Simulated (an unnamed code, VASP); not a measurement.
## Two plane-wave programs on Si

```
CELL_PARAMETERS angstrom
0.05207 2.71975 2.71975
2.71975 0.05207 2.71975
2.71975 2.71975 0.05207
ATOMIC_POSITIONS crystal
Si 0.00126 0.00126 0.00126
Si 0.24874 0.24874 0.24874
```

Change from the starting cell: epitaxial_111 strain -2.0%.

Alike in both runs: task single point; functional r2SCAN; k mesh 8 × 8 × 8; no spin polarisation.

|  | VASP | unnamed code |
| --- | --- | --- |
| version | VASP 6.6.1 | unnamed code |
| potentials or method | VASP PAW PBE potentials, release 64 (Si) | plane waves, PAW |
| plane-wave cutoff (eV) | 520 | 500 |
| occupations | gaussian, width 0.01 eV | fixed |
| valence electrons in the cell | 8 | 8 |

VASP gave:

| Quantity | Value |
| --- | --- |
| gap on the k mesh at the Fermi level (eV) | 0.62 |
| pressure (GPa) | 3.0 |
| traceless stress, the component that is largest in VASP (GPa) | -1.65 |

Task: What did the unnamed code give for the same quantities?

Result: gap on the k mesh at the Fermi level (eV): 0.60; pressure (GPa): 3.3; traceless stress, the component that is largest in VASP (GPa): -1.63.

VASP's potentials were made for PBE, not for r2SCAN.

Run times:

- unnamed code: 1.6 s of wall time on 2 threads of an AMD EPYC 7R13 (Zen 3), started by `dft run input.yaml --threads 2 --pin off --max-ram 20275MiB --backend cpu --events-out ev --progress --plain --runs-dir out`.

Each run was timed once on a host shared with other jobs, which can slow it. A run may also have computed things that aren't shown. The unnamed code was a development build.
